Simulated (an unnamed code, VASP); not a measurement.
Given: the input of a run of VASP 6.6.1 on Ga2O3.

Contents of INCAR:

```
PREC = Accurate ; ENCUT = 520
EDIFF = 1E-6 ; ISMEAR = -1
SIGMA = 0.05 ; LREAL = False
LASPH = True ; NELM = 80
ALGO = Normal ; ISIF = 2
LWAVE = False ; LCHARG = False
GGA = PE ; NBANDS = 30
```

KPOINTS

```
regular mesh
0
Gamma
  10 10 4
```

The input POSCAR:

```
Ga2O3
1.0
    2.7183256975     -1.5703395183      0.0000000000
    2.7183256975      1.5703395183      0.0000000000
   -0.0224331830      0.0000000000      7.7892420287
Ga O
2 3
Direct
    0.6668480600      0.6668480600      0.3103706900
    0.3331519400      0.3331519400      0.6896293100
    0.0000000000      0.0000000000      0.5000000000
    0.6681968600      0.6681968600      0.8236547200
    0.3318031400      0.3318031400      0.1763452800
```

Potentials or basis: VASP PAW PBE potentials, release 64 (Ga_d, O).

Launch:

```sh
$ cat potpaw_PBE.64/Ga_d/POTCAR potpaw_PBE.64/O/POTCAR > POTCAR
$ mpirun -np 1 vasp_std > vasp.out
```

Question: Translate it to the unnamed code. Potentials there: all-electron LAPW, scalar-relativistic.

Answer: As run (the cutoff follows the program's own potentials):

File input.yaml:

```yaml
crystal:
  lattice:
    - [2.7183256975, -1.5703395183, 0.0]
    - [2.7183256975, 1.5703395183, 0.0]
    - [-0.022433183, 0.0, 7.7892420287]
  atoms:
    - { symbol: Ga, position: [0.66684806, 0.66684806, 0.31037069] }
    - { symbol: Ga, position: [0.33315194, 0.33315194, 0.68962931] }
    - { symbol: O, position: [0.0, 0.0, 0.5] }
    - { symbol: O, position: [0.66819686, 0.66819686, 0.82365472] }
    - { symbol: O, position: [0.33180314, 0.33180314, 0.17634528] }
kpoints:
  mp_grid: { grid: [10, 10, 4] }
scf:
  occupations: { method: fermi_dirac, width: 0.05 }
hamiltonian:
  xc: pbe
  pseudopotentials: { kind: all_electron, lapw: { basis_error: 0.001 } }
output:
  forces: true
  stress: true
  eigenvalues: true
```

Potentials or basis: all-electron LAPW, scalar-relativistic.

Run with:

```console
$ dft run input.yaml --threads 4 --pin off --max-ram 12288MiB --backend cpu --events-out ev --progress --plain --runs-dir out
```

Both were run:

|  | VASP | unnamed code | unnamed code less VASP |
| --- | --- | --- | --- |
| gap on the k mesh at the Fermi level (eV) | 1.33 | 1.36 | +0.034 |
| least direct gap on the mesh (eV) | 1.33 | 1.36 | +0.034 |
| pressure (GPa) | -20.9 | -21.5 | -0.51 |
| traceless stress, the component that is largest in VASP (GPa) | -3.11 | -2.94 | +0.169 |
| rms of the force components (eV/Å) | 1.625 | 1.641 | +0.0167 |

Atom by atom the forces differ by 0.018 eV/Å (rms over components). The unnamed code ran all-electron here, and VASP with PAW potentials.

How long it took:

- unnamed code: 89 s of wall time on 4 threads of an Intel Xeon at 2.5 GHz (Skylake/Cascade Lake), started by `dft run input.yaml --threads 4 --pin off --max-ram 12288MiB --backend cpu --events-out ev --progress --plain --runs-dir out`.

Each run was timed once on a shared host, so it is rough. A time includes anything else that the run computed. The unnamed code was a development build.
